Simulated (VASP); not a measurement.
Wanted: the native input for a VASP 6.6.1 run.

```yaml
Task: single point
Functional: PBE
Potentials_or_basis: VASP PAW PBE potentials, release 64 (Ti_sv, Al)
Cutoff: 400 eV
k_mesh: 1 × 1 × 1
Occupations: methfessel-paxton, width 0.1 eV
Spin: no spin polarisation
Dipole_correction: no
Further_INCAR_settings: LREAL = Auto; ALGO = Normal; EDIFF = 1e-06; NBANDS = 99
```

The structure of Ti7Al24 (a cell with a defect) lies in POSCAR:

```
Ti7Al24
1.0
    7.6895028900      0.0000000000      0.0000000000
    0.0000000000      7.6895028900      0.0000000000
    0.0000000000      0.0000000000      8.6237151300
Ti Al
7 24
Direct
    0.0026065404     -0.0056212997     -0.0001883179
    0.0025909347      0.4998190462     -0.0001660537
    0.2498910564      0.2471164947      0.4998193858
    0.4971615272     -0.0056071245     -0.0001596760
    0.7498883975      0.2471024496      0.4998284307
    0.4971763526      0.4998050010     -0.0001844913
    0.7498889177      0.7471161767      0.4998200816
    0.0062602226     -0.0092579457      0.4998210093
    0.2498777915      0.2471034899     -0.0001721996
   -0.0046287778      0.2471196158      0.2489113993
    0.2498803925      0.0080665813      0.7490689225
   -0.0046636305      0.2470919157      0.7507254011
    0.2498876751      0.0080824471      0.2505780823
    0.0062448770      0.5034771500      0.4998291264
    0.2498905362      0.7470917278     -0.0001786933
   -0.0110479183      0.7470994006      0.2505795898
    0.2498707690      0.4861446902      0.7490586021
   -0.0110903138      0.7471133157      0.7490457306
    0.2499067921      0.4861405286      0.2505922294
    0.4935188990     -0.0092571654      0.4998415341
    0.7498893079      0.2470975078     -0.0001709240
    0.5044352093      0.2470998486      0.2489175451
    0.7498803346      0.0016226016      0.7507405918
    0.5044020472      0.2471145440      0.7507459259
    0.7498907384      0.0016231218      0.2489253144
    0.4935309934      0.5034744190      0.4998278509
    0.7498796844      0.7470991405     -0.0001876222
    0.5108495382      0.7471104546      0.2505922294
    0.7498552354      0.4925812571      0.7507329385
    0.5108286005      0.7470932884      0.7490354102
    0.7499099854      0.4925915308      0.2489140663
```

One way to write it, as run:

INCAR

```
PREC = Accurate ; ENCUT = 400
EDIFF = 1E-6 ; ISMEAR = 1
SIGMA = 0.1 ; LREAL = Auto
LASPH = True ; NELM = 120
ALGO = Normal ; ISIF = 2
LWAVE = False ; LCHARG = False
GGA = PE ; NBANDS = 99
GGA_COMPAT = False
```

KPOINTS

```
regular mesh
0
Gamma
  1 1 1
```

Potentials or basis: VASP PAW PBE potentials, release 64 (Ti_sv, Al).

Run with:

```sh
$ cat potpaw_PBE.64/Ti_sv/POTCAR potpaw_PBE.64/Al/POTCAR > POTCAR
$ mpirun -np 1 vasp_gam > vasp.out
```

It gave:

| Quantity | Value |
| --- | --- |
| Pressure | -1.0 GPa |
| Largest force | 0.018 eV/Å |

Caveat: the k points lie up to 0.82 Å⁻¹ apart, too coarse for converged energies, forces and pressures.

Wall time 80 s on 1 thread of Intel Xeon 8481C (shared host), peak memory 0.34 GiB.
